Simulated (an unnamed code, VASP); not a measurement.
## One calculation of B, two programs

```
B
1.0
     2.90437    0.00000    0.00000
    -1.45218    2.51525    0.00000
     0.00000    0.00000    2.86043
B
3
Cartesian
  0.0000 0.0000 0.0000
  0.0000 1.6768 1.4302
  1.4522 0.8384 1.4302
```

Alike in both runs: task single point; functional LDA; k mesh 14 × 14 × 13; occupations fermi-dirac, width 0.1 eV; no spin polarisation.

```csv
,VASP,unnamed code
version,VASP 6.6.1,unnamed code
potentials or method,"VASP PAW LDA potentials, release 64 (B), cutoff 520 eV","plane waves (420 eV) with PAW, scalar-relativistic"
valence electrons in the cell,9,9
```

The unnamed code gave:

| Property | Result |
| --- | --- |
| pressure (GPa) | -16.4 |
| traceless stress, the component that is largest in VASP (GPa) | 5.79 |

Q: Which values does VASP return?

A: Pressure (GPa): -16.2; traceless stress, the component that is largest in VASP (GPa): 5.69.

LDA's correlation is that of Perdew and Zunger in VASP and of Perdew and Wang (1992) in the unnamed code.
